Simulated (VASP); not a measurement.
# In3SbAs2 (I-4m2) in VASP: further runs, part 2 of 2

VASP 6.6.1.

## Step 4: Single point, PBE (32.78 Å³/atom)

This run uses another cell than the first one, of 32.78 Å³/atom.

INCAR

```
PREC = Accurate
ENCUT = 520
EDIFF = 1E-6
ISMEAR = -1
SIGMA = 0.02
LREAL = F
LASPH = T
NELM = 100
ALGO = Normal
ISIF = 2
LWAVE = F
LCHARG = F
GGA = PE
NBANDS = 36
```

KPOINTS

```
Automatic mesh
0
Gamma
  6 6 6
```

POSCAR

```
In3SbAs2
1.0
   -2.2645610213      2.2645610213      9.5893480261
    2.2645610213     -2.2645610213      9.5893480261
    2.2645610213      2.2645610213     -9.5893480261
As In Sb
2 3 1
Direct
    0.1705848531      0.1705848531      0.0000000000
    0.8294151469      0.8294151469      0.0000000000
    0.7500000000      0.2500000000      0.5000000000
    0.4089956032      0.9089956032      0.5000000000
    0.0910043968      0.5910043968      0.5000000000
    0.5000000000      0.5000000000      0.0000000000
```

Potentials or basis: VASP PAW PBE potentials, release 64 (As, In_d, Sb).

Started as:

```sh
$ cat potpaw_PBE.64/As/POTCAR potpaw_PBE.64/In_d/POTCAR potpaw_PBE.64/Sb/POTCAR > POTCAR
$ mpirun -np 1 vasp_std > vasp.out
```

OUTCAR:

```text
PREC = Accurate
   ENCUT = 520
   EDIFF = 1E-6
   ISMEAR = -1
   LREAL = F
   LASPH = T
   NELM = 100
   ISIF = 2
   GGA = PE

 ion  position               nearest neighbor table
   1  0.171  0.171  0.000-   3 2.73   3 2.73   5 2.73   5 2.73
   2  0.829  0.829  0.000-   3 2.73   3 2.73   4 2.73   4 2.73
   3  0.750  0.250  0.500-   2 2.73   1 2.73   2 2.73   1 2.73
   4  0.409  0.909  0.500-   2 2.73   2 2.73   6 2.86   6 2.86
   5  0.091  0.591  0.500-   1 2.73   1 2.73   6 2.86   6 2.86
   6  0.500  0.500  0.000-   5 2.86   4 2.86   5 2.86   4 2.86

  LATTYP: Found a body centered tetragonal cell.
 ALAT       =     4.5291220426
 C/A-ratio  =     4.2345284300

  Lattice vectors:

 A1 = (  -2.2645610213,   2.2645610213,   9.5893480261)
 A2 = (   2.2645610213,  -2.2645610213,   9.5893480261)
 A3 = (   2.2645610213,   2.2645610213,  -9.5893480261)

Analysis of symmetry for initial positions (statically):
=====================================================================
[... 175 lines left out ...]
  ---------------------------------------------------
  free energy    TOTEN  =       -22.24923770 eV

  energy without entropy =      -22.24888039  energy(sigma->0) =      -22.24905905

 E-fermi :   3.8580     XC(G=0):  -8.5296

 val. band max:        3.8542708627   @ k =   0.0000   0.0000   0.0000
 cond. band min:       4.2264234585   @ k =  -0.1667  -0.1667   0.1667
 fundamental gap:      0.3721525959
 Fermi energy:         3.8580223781

 k-point     1 :       0.0000    0.0000    0.0000
  band No.  band energies     occupation
      1     -10.6225      2.00000
      2     -10.5660      2.00000
      3     -10.5330      2.00000
      4     -10.5330      2.00000
      5     -10.5143      2.00000
      6     -10.4865      2.00000
[... 925 lines left out ...]
     35       7.7841      0.00000
     36       8.8648      0.00000

 [... further k-points ...]
[... 5 lines left out ...]
  --------------------------------------------------------------------------------------
  -------------------------------------------------------------------------------------
  Total       -1.4404349     -1.4404349     -1.5419929      0.0000000      0.0000000      0.0000000
  in kB      -11.7324058    -11.7324058    -12.5596009      0.0000000      0.0000000      0.0000000
  external PRESSURE =     -12.0081375 kB  Pullay stress =       0.0000000 kB

 VOLUME and BASIS-vectors are now :
 -----------------------------------------------------------------------------
  energy-cutoff  :      520.00
  volume of cell :      196.71
      direct lattice vectors                 reciprocal lattice vectors
    -2.264561021  2.264561021  9.589348026     0.000000000  0.220793344  0.052141188
     2.264561021 -2.264561021  9.589348026     0.220793344  0.000000000  0.052141188
     2.264561021  2.264561021 -9.589348026     0.220793344  0.220793344  0.000000000

 POSITION                                       TOTAL-FORCE (eV/Angst)
 -----------------------------------------------------------------------------------
      0.00000      0.00000      3.27160         0.000000     -0.000000      0.001419
      0.00000      0.00000     15.90710         0.000000     -0.000000     -0.001419
      0.00000      2.26456      4.79467        -0.000000      0.000000      0.000000
      2.26456      0.00000      7.84400        -0.000000     -0.000000      0.024813
      2.26456      0.00000      1.74535         0.000000      0.000000     -0.024813
      0.00000      0.00000      9.58935        -0.000000      0.000000      0.000000
 -----------------------------------------------------------------------------------
    total drift:                                0.000000     -0.000000     -0.000000

  FREE ENERGIE OF THE ION-ELECTRON SYSTEM (eV)
  ---------------------------------------------------
  free  energy   TOTEN  =       -22.2492376985 eV

  energy  without entropy=      -22.2488803949  energy(sigma->0) =      -22.24905905
```

OSZICAR:

```text
N       E                     dE             d eps       ncg     rms          rms(c)
DAV:   1     0.479480038564E+03    0.47948E+03   -0.23818E+04  2160   0.158E+03
DAV:   2     0.331191774222E+02   -0.44636E+03   -0.43560E+03  2176   0.397E+02
DAV:   3    -0.199952462773E+02   -0.53114E+02   -0.52349E+02  2584   0.157E+02
DAV:   4    -0.227302292037E+02   -0.27350E+01   -0.27234E+01  2584   0.366E+01
DAV:   5    -0.228382232129E+02   -0.10799E+00   -0.10797E+00  2976   0.716E+00    0.683E+00
DAV:   6    -0.222728400532E+02    0.56538E+00   -0.10469E+00  2948   0.103E+01    0.379E+00
DAV:   7    -0.222486048003E+02    0.24235E-01   -0.54886E-01  3280   0.369E+00    0.101E+00
DAV:   8    -0.222464706370E+02    0.21342E-02   -0.59660E-02  3004   0.221E+00    0.468E-01
DAV:   9    -0.222479885191E+02   -0.15179E-02   -0.81543E-03  2920   0.716E-01    0.230E-01
DAV:  10    -0.222489512941E+02   -0.96278E-03   -0.13537E-03  2464   0.162E-01    0.880E-02
DAV:  11    -0.222492127310E+02   -0.26144E-03   -0.26201E-04  2892   0.856E-02    0.179E-02
DAV:  12    -0.222492313945E+02   -0.18663E-04   -0.48575E-05  2884   0.513E-02    0.134E-02
DAV:  13    -0.222492367285E+02   -0.53340E-05   -0.12589E-05  2172   0.239E-02    0.397E-03
DAV:  14    -0.222492376985E+02   -0.97004E-06   -0.75316E-07  1812   0.557E-03
   1 F= -.22249238E+02 E0= -.22249059E+02  d E =-.357304E-03
```

Run time: 8 min. Hardware: 1 thread of Intel Xeon 6975P-C (Granite Rapids), shared host; peak memory 1 GiB.

Results:

| Property | Result |
| --- | --- |
| Free energy | -22.2492 eV |
| Pressure | -1.2 GPa |
| Largest force | 0.025 eV/Å |
| Band gap on the k mesh | zero (filled and empty bands touch) |

Forces on the atoms (eV/Å):
```
As   0.000  0.000  0.001
As   0.000  0.000 -0.001
In   0.000  0.000  0.000
In   0.000  0.000  0.025
In   0.000  0.000 -0.025
Sb   0.000  0.000  0.000
```

Levels at points of the mesh, in eV from the Fermi level:
```csv
k point,band 23,band 24,band 25,band 26,band 27,band 28,band 29,band 30,band 31,band 32
"(0.00, 0.00, 0.00)",-1.54,-1.54,-0.85,-0.08,0.00,0.00,1.58,1.66,2.17,2.44
"(0.50, 0.00, 0.00)",-2.12,-1.21,-1.19,-0.93,-0.46,0.48,1.57,2.01,3.86,4.21
"(0.50, 0.50, 0.00)",-2.46,-2.41,-2.40,-2.05,-2.03,1.54,1.70,2.72,2.87,2.93
"(0.50, 0.50, 0.50)",-2.14,-1.00,-1.00,-0.50,-0.50,1.42,1.56,1.73,1.77,2.58
```

Caveat: semilocal functionals underestimate gaps, and a narrow one can read as zero; spin-orbit coupling is left out, which moves the levels of the heavy elements.

## Step 5: Overview

```csv
cell,gap on the mesh (eV),pressure (GPa),largest force (eV/Å)
"a = 9.910 Å, angles 154.1, 154.1, 36.9°, 6 atoms",none,1.5,-
"a = 10.011 Å, angles 154.1, 154.1, 36.9°, 6 atoms",none,0.0,0.01
"a = 10.110 Å, angles 154.1, 154.1, 36.9°, 6 atoms",none,-1.2,0.02
```

Alike in all rows: task single point; level PBE; potentials or basis VASP PAW PBE potentials, release 64 (As, In_d, Sb); no spin polarisation; k mesh 6 × 6 × 6; cutoff (eV) 520; smearing fermi-dirac 0.02 eV.

Caveats: semilocal functionals underestimate gaps, and a narrow one can read as zero; spin-orbit coupling is left out, which moves the levels of the heavy elements.

Total energies depend on the potentials used, so only differences within one code and one set of settings carry meaning.

The gap in the log of VASP goes by the Fermi energy; the results here count the filled bands.